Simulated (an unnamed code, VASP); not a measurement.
**MoS2 in VASP and in the unnamed code**

```xyz
3
Lattice="1.5415 0.8900 6.1559 -1.5415 0.8900 6.1559 0.0000 -1.7799 6.1559" Properties=species:S:1:pos:R:3 pbc="T T T"
Mo    0.0000    0.0000    0.0000
S     0.0000    0.0000   13.9677
S     0.0000    0.0000    4.5000
```

Alike in both runs: task single point; functional PBE; dispersion D3(BJ); k mesh 18 × 18 × 18; occupations gaussian, width 0.15 eV; no spin polarisation.

```csv
,VASP,unnamed code
version,VASP 6.6.1,unnamed code
potentials or method,"VASP PAW PBE potentials, release 64 (Mo_sv, S)","scalar-relativistic, plane waves, PAW"
plane-wave cutoff (eV),520,420
valence electrons in the cell,26,26
```

VASP gave:

- gap on the k mesh at the Fermi level (eV): none
- pressure (GPa): -1.0
- traceless stress, the component that is largest in VASP (GPa): -4.33
- rms of the force components (eV/Å): 0.198

**Question.** Which values does the unnamed code return?

**Answer.** gap on the k mesh at the Fermi level (eV): none; pressure (GPa): -0.9; traceless stress, the component that is largest in VASP (GPa): -4.30; rms of the force components (eV/Å): 0.193.

Atom by atom the forces differ by 0.005 eV/Å (rms over components). A gap of «none» marks a metal or a gap that the smearing closes.

Cost of the runs:

- unnamed code: 7.4 s of wall time on 1 thread of an AMD EPYC 9R45 (Zen 5), started by `dft run input.yaml --threads 1 --pin off --max-ram 2560MiB --backend cpu --events-out ev --progress --plain --runs-dir out`.

Each run was timed once on a shared host, so it is rough. A time includes anything else that the run computed. The unnamed code was a development build. These times show the scale of the cost.
